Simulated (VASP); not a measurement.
# P (Pm-3m) in VASP: notebook

Runs on P. Level: PBE+D3(BJ). Tasks: elastic constants.

Program: VASP 6.6.1. These are calculated values, not measurements. Logs are shortened: lines on timing, memory, paths and dates and some standing lists are left out, and cuts for length are marked.

### 1 The cell of the first run

It takes space group Pm-3m (No. 221, cubic). Conventional cell: a = 2.355 Å, b = 2.355 Å, c = 2.355 Å, α = 90.00°, β = 90.00°, γ = 90.00°. P (site symmetry m-3m) has 6 P at 2.36 Å within 3.1 Å.

This isn't the form of P at room conditions, which is orthorhombic.

### 2 Elastic constants, PBE+D3(BJ)

File INCAR:

```
SYSTEM = P
  PREC = Accurate
  ENCUT = 600
  EDIFF = 1E-8
  ISMEAR = -1
  SIGMA = 0.15
  LREAL = .FALSE.
  LASPH = .TRUE.
  NELM = 80
  ALGO = Normal
  ISIF = 3
  LWAVE = .FALSE.
  LCHARG = .FALSE.
  GGA = PE
  IVDW = 12
  NBANDS = 8
  IBRION = 6
  NFREE = 2
  POTIM = 0.015
  NSW = 1
```

File KPOINTS:

```
Automatic mesh
0
G
  20 20 20
  0 0 0
```

File POSCAR:

```
P
1.0
    2.3551384759      0.0000000000      0.0000000000
    0.0000000000      2.3551384759      0.0000000000
    0.0000000000      0.0000000000      2.3551384759
P
1
Direct
    0.0000000000      0.0000000000      0.0000000000
```

Potentials or basis: VASP PAW PBE potentials, release 64 (P).

Launch:

```console
> cat potpaw_PBE.64/P/POTCAR > POTCAR
> mpirun -np 1 vasp_std > vasp.out
```

OUTCAR:

```text
SYSTEM = P
   PREC = Accurate
   ENCUT = 600
   EDIFF = 1E-8
   ISMEAR = -1
   LREAL = .FALSE.
   LASPH = .TRUE.
   NELM = 80
   ISIF = 3
   GGA = PE
   IVDW = 12
   IBRION = 6
   NFREE = 2
   POTIM = 0.015
   NSW = 1
 IVDW          = 12

 ion  position               nearest neighbor table
   1  0.000  0.000  0.000-

  LATTYP: Found a simple cubic cell.
 ALAT       =     2.3551384759

  Lattice vectors:

 A1 = (   2.3551384759,   0.0000000000,   0.0000000000)
 A2 = (   0.0000000000,   2.3551384759,   0.0000000000)
 A3 = (   0.0000000000,   0.0000000000,   2.3551384759)

Analysis of symmetry for initial positions (statically):
=====================================================================
 Subroutine PRICEL returns:
 Original cell was already a primitive cell.

 Routine SETGRP: Setting up the symmetry group for a
 simple cubic supercell.

 Subroutine GETGRP returns: Found 48 space group operations
 (whereof 48 operations were pure point group operations)
 out of a pool of 48 trial point group operations.

The static configuration has the point symmetry O_h .

Analysis of symmetry for dynamics (positions and initial velocities):
=====================================================================
 Subroutine PRICEL returns:
 Original cell was already a primitive cell.

 Routine SETGRP: Setting up the symmetry group for a
 simple cubic supercell.

 Subroutine GETGRP returns: Found 48 space group operations
 (whereof 48 operations were pure point group operations)
 out of a pool of 48 trial point group operations.

The dynamic configuration has the point symmetry O_h .

 Subroutine INISYM returns: Found 48 space group operations
 (whereof 48 operations are pure point group operations),
 and found     1 'primitive' translations

----------------------------------------------------------------------------------------

                                     Primitive cell

  volume of cell :      13.0632

  direct lattice vectors                    reciprocal lattice vectors
     2.355138476  0.000000000  0.000000000     0.424603483  0.000000000  0.000000000
     0.000000000  2.355138476  0.000000000     0.000000000  0.424603483  0.000000000
     0.000000000  0.000000000  2.355138476     0.000000000  0.000000000  0.424603483

  length of vectors
     2.355138476  2.355138476  2.355138476     0.424603483  0.424603483  0.424603483

  position of ions in fractional coordinates (direct lattice)
     0.000000000  0.000000000  0.000000000

  ion indices of the primitive-cell ions
   primitive index   ion index
                 1           1

----------------------------------------------------------------------------------------

 KPOINTS: Automatic mesh

Automatic generation of k-mesh.
 Grid dimensions read from file:
 generate k-points for:   20   20   20

 Generating k-lattice:

  Cartesian coordinates                     Fractional coordinates (reciprocal lattice)
     0.021230174  0.000000000  0.000000000     0.050000000  0.000000000  0.000000000
     0.000000000  0.021230174  0.000000000     0.000000000  0.050000000  0.000000000
     0.000000000  0.000000000  0.021230174     0.000000000  0.000000000  0.050000000

  Length of vectors
     0.021230174  0.021230174  0.021230174

  Shift w.r.t. Gamma in fractional coordinates (k-lattice)
     0.000000000  0.000000000  0.000000000

 Subroutine IBZKPT returns following result:
 ===========================================

 Found    286 irreducible k-points:

 Following reciprocal coordinates:
            Coordinates               Weight
  0.000000  0.000000  0.000000      1.000000
  0.050000  0.000000  0.000000      6.000000
  0.100000  0.000000  0.000000      6.000000
  0.150000  0.000000  0.000000      6.000000
  0.200000  0.000000  0.000000      6.000000
  0.250000  0.000000  0.000000      6.000000
[... 16 lines left out ...]
  0.150000  0.100000  0.000000     24.000000
  0.200000  0.100000  0.000000     24.000000
 [... further k-points ...]
   k-points           NKPTS =    286   k-points in BZ     NKDIM =    286   number of bands    NBANDS=      8
   number of dos      NEDOS =    301   number of ions     NIONS =      1
   total plane-waves  NPLWV =   8000
   dimension x,y,z NGX =    20 NGY =   20 NGZ =   20
   dimension x,y,z NGXF=    40 NGYF=   40 NGZF=   40
   ions per type =               1
   NGX,Y,Z   is equivalent  to a cutoff of  14.12, 14.12, 14.12 a.u.
   NGXF,Y,Z  is equivalent  to a cutoff of  28.24, 28.24, 28.24 a.u.
 SYSTEM =  P
   PREC   = accura    normal or accurate (medium, high low for compatibility)
   ISTART =      0    job   : 0-new  1-cont  2-samecut
   ICHARG =      2    charge: 1-file 2-atom 10-const
   ISPIN  =      1    spin polarized calculation?
   LNONCOLLINEAR =      F non collinear calculations
   LSORBIT =      F    spin-orbit coupling
   LASPH  =      T    aspherical Exc in radial PAW
   ENCUT  =  600.0 eV  44.10 Ry    6.64 a.u.   4.70  4.70  4.70*2*pi/ulx,y,z
   NELM   =     80;   NELMIN=  2; NELMDL= -5     # of ELM steps
   EDIFF  = 0.1E-07   stopping-criterion for ELM
   LREAL  =      F    real-space projection
   EDIFFG = 0.1E-06   stopping-criterion for IOM
   NSW    =     49    number of steps for IOM
   IBRION =      6    ionic relax: 0-MD 1-quasi-New 2-CG
   NFREE  =      2    steps in history (QN), initial steepest desc. (CG)
   ISIF   =      3    stress and relaxation
   ISYM   =      2    0-nonsym 1-usesym 2-fastsym
   POTIM  = 0.0150    time-step for ionic-motion
   TEBEG  =    0.0;   TEEND  =   0.0 temperature during run
   PSTRESS=    0.0 pullay stress
   NELECT =       5.0000    total number of electrons
   NUPDOWN=      -1.0000    fix difference up-down
   EMIN   =  10.00;   EMAX   =-10.00  energy-range for DOS
   EFERMI =   0.00;   METHOD = LEGACY
   ISMEAR =    -1;   SIGMA  =   0.15  broadening in eV -4-tet -1-fermi 0-gaus
   EFERMI_NEDOS =   21; number of points for ismear=-14 and -15
   IALGO  =     38    algorithm
   IMIX   =      4    mixing-type and parameters
     AMIX     =   0.40;   BMIX     =  1.00
     AMIX_MAG =   1.60;   BMIX_MAG =  1.00
  volume/ion in A,a.u.               =      13.06        88.15
  Fermi-wavevector in a.u.,A,eV,Ry     =   1.188635  2.246194 19.223023  1.412852
  Thomas-Fermi vector in A             =   2.324760
   LORBIT       =      0    0 simple, 1 ext, 2 COOP (PROOUT), +10 PAW based schemes
   GGA     = PE    functional components
   LHFCALC =     F    Hartree Fock is set to
   AEXX    =    0.0000 exact exchange contribution
   IVDW    =    12    specifies the selected vdW correction
   LEPSILON=     F    determine dielectric tensor
   LRPA    =     F    only Hartree local field effects (RPA)
 finite differences with symmetry
 non-spin polarized calculation
  energy-cutoff  :      600.00
  volume of cell :       13.06
 maximum number of plane-waves:       461
 NGX is ok and might be reduce to    20
   NGX =  9   NGY =  9   NGZ =  9

--------------------------------------- Ionic step        1  -------------------------------------------

 number of electron       4.9999999 magnetization

 Free energy of the ion-electron system (eV)
  ---------------------------------------------------
  ext. energy  EPLUGINS =         0.00000000
  ---------------------------------------------------
  free energy    TOTEN  =        -5.21166218 eV

  energy without entropy =       -5.18792069  energy(sigma->0) =       -5.19979144

------------------------ aborting loop because EDIFF is reached ----------------------------------------

 Edisp (eV)   -0.54101

 E8    (eV) :    -0.2041
[... 102 lines left out ...]
  FREE ENERGIE OF THE ION-ELECTRON SYSTEM (eV)
  ---------------------------------------------------
  free  energy   TOTEN  =        -5.7376116496 eV

  energy  without entropy=       -5.7145162002  energy(sigma->0) =       -5.72606392

[... ionic steps 4 to 12 ...]

--------------------------------------- Ionic step       13  -------------------------------------------

 number of electron       4.9999999 magnetization

------------------------ aborting loop because EDIFF is reached ----------------------------------------
[... 73 lines left out ...]
--------------------------------------- Ionic step       15  -------------------------------------------

 number of electron       4.9999999 magnetization

 Free energy of the ion-electron system (eV)
  ---------------------------------------------------
  ext. energy  EPLUGINS =         0.00000000
  ---------------------------------------------------
  free energy    TOTEN  =        -5.21166285 eV

  energy without entropy =       -5.18792137  energy(sigma->0) =       -5.19979211

 E-fermi :  11.3733     XC(G=0): -11.7625

 val. band max:       11.3652335700   @ k =   0.2500   0.2000   0.0500
 cond. band min:      11.4025228573   @ k =   0.2000   0.2000   0.0000
 fundamental gap:      0.0372892873
 Fermi energy:        11.3732642892

 k-point     1 :       0.0000    0.0000    0.0000
  band No.  band energies     occupation
      1      -6.3989      2.00000
      2      16.8980      0.00000
      3      16.8980      0.00000
      4      16.8980      0.00000
      5      17.9000      0.00000
      6      17.9000      0.00000
      7      26.8937      0.00000
      8      37.1839      0.00000
[... 243 lines left out ...]
 k-point    24 :       0.2000    0.1000    0.0000
  band No.  band energies     occupation
      1      -5.1626      2.00000
      2       9.7867      1.99995
      3      14.4570      0.00000
      4      17.8791      0.00000
      5      20.8196      0.00000
      6      25.1877      0.00000
      7      29.3476      0.00000
      8      31.6627      0.00000

 [... further k-points ...]

------------------------ aborting loop because EDIFF is reached ----------------------------------------

 Edisp (eV)   -0.54101

 E8    (eV) :    -0.2041
[... 24 lines left out ...]
  FREE ENERGIE OF THE ION-ELECTRON SYSTEM (eV)
  ---------------------------------------------------
  free  energy   TOTEN  =        -5.7526705366 eV

  energy  without entropy=       -5.7289290532  energy(sigma->0) =       -5.74079979

 INTERNAL STRAIN TENSORS FROM STRAINED CELLS
 ============================================

 INTERNAL STRAIN TENSOR FOR ION    1 for displacements in x,y,z  (eV/Angst):
          X           Y           Z          XY          YZ          ZX
  --------------------------------------------------------------------------------
  x     0.00000     0.00000     0.00000     0.00000     0.00000    -0.00000
  y     0.00000     0.00000     0.00000     0.00000     0.00000     0.00000
  z     0.00000     0.00000     0.00000     0.00000     0.00000     0.00000

 INTERNAL STRAIN TENSORS FROM DISPLACED ATOMS
 ============================================

 INTERNAL STRAIN TENSOR FOR ION    1 for displacements in x,y,z  (eV/Angst):
          X           Y           Z          XY          YZ          ZX
  --------------------------------------------------------------------------------
  x     0.00000     0.00000     0.00000     0.00000     0.00000     0.00000
  y     0.00000     0.00000     0.00000     0.00000     0.00000     0.00000
  z     0.00000     0.00000     0.00000     0.00000     0.00000     0.00000

 Eigenvectors and eigenvalues of the dynamical matrix
 ----------------------------------------------------

   1 f/i=    0.000000 THz     0.000000 2PiTHz    0.000000 cm-1     0.000000 meV
             X         Y         Z           dx          dy          dz
      0.000000  0.000000  0.000000     0.000000   -1.000000    0.000000

   2 f/i=    0.000000 THz     0.000000 2PiTHz    0.000000 cm-1     0.000000 meV
             X         Y         Z           dx          dy          dz
      0.000000  0.000000  0.000000    -1.000000    0.000000    0.000000

   3 f/i=    0.000000 THz     0.000000 2PiTHz    0.000000 cm-1     0.000000 meV
             X         Y         Z           dx          dy          dz
      0.000000  0.000000  0.000000     0.000000    0.000000    1.000000

--------------------------------------------------------------------------------------------------------

 ELASTIC MODULI CONTR FROM IONIC RELAXATION (kBar)
 Direction    XX          YY          ZZ          XY          YZ          ZX
 --------------------------------------------------------------------------------
 XX           0.0000      0.0000      0.0000      0.0000      0.0000      0.0000
 YY           0.0000      0.0000      0.0000      0.0000      0.0000      0.0000
 ZZ           0.0000      0.0000      0.0000      0.0000      0.0000      0.0000
 XY           0.0000      0.0000      0.0000      0.0000      0.0000      0.0000
 YZ           0.0000      0.0000      0.0000      0.0000      0.0000      0.0000
 ZX           0.0000      0.0000      0.0000      0.0000      0.0000      0.0000
 --------------------------------------------------------------------------------

 TOTAL ELASTIC MODULI (kBar)
 Direction    XX          YY          ZZ          XY          YZ          ZX
 --------------------------------------------------------------------------------
 XX        3384.9690    686.5724    686.5724      0.0000      0.0000      0.0000
 YY         686.5724   3384.9690    686.5724      0.0000     -0.0000     -0.0000
 ZZ         686.5724    686.5724   3384.9690      0.0000      0.0000      0.0000
 XY           0.0000      0.0000      0.0000    655.3909      0.0000      0.0000
 YZ           0.0000     -0.0000      0.0000      0.0000    655.3909      0.0000
 ZX           0.0000     -0.0000      0.0000      0.0000      0.0000    655.3909
 --------------------------------------------------------------------------------
```

Wall time 9.1 min (1 thread of AMD EPYC 9R45 (Zen 5), shared host); peak memory 0.48 GiB.

Results:

* Elastic constants C11, C12, C44: 348, 78, 66 GPa
* Voigt bulk modulus: 168 GPa
* Dispersion energy per atom: -0.541 eV

Elastic tensor in Voigt notation (GPa, in the Cartesian axes of the cell as first typed):
```
348  78  78   0   0   0
 78 348  78   0   0   0
 78  78 348   0   0   0
  0   0   0  66   0   0
  0   0   0   0  66   0
  0   0   0   0   0  66
```

Clamped-ion elastic tensor (GPa):
```
348  78  78   0   0   0
 78 348  78   0   0   0
 78  78 348   0   0   0
  0   0   0  66   0   0
  0   0   0   0  66   0
  0   0   0   0   0  66
```

On the elastic constants: the cell is under a pressure of 9.6 GPa, the mean of the first three numbers on OUTCAR's first "in kB" line. VASP's IBRION = 6 tables leave the pressure out of the nine constants of the upper-left block (C11, C12, …, C33). This is a convention, and it matters only for a stressed cell: the moduli and the test of stability need the slopes of stress against strain, which include it. So 9.6 GPa was added to those nine, and the others, such as C44, are unchanged. That makes C11 348 GPa in place of 338, and the Voigt bulk modulus 168 GPa in place of 159. The table in the OUTCAR excerpt is as VASP printed it.

Caveat: the cell is under stress, which shifts elastic constants.

(Continued in part 2 of 2.)
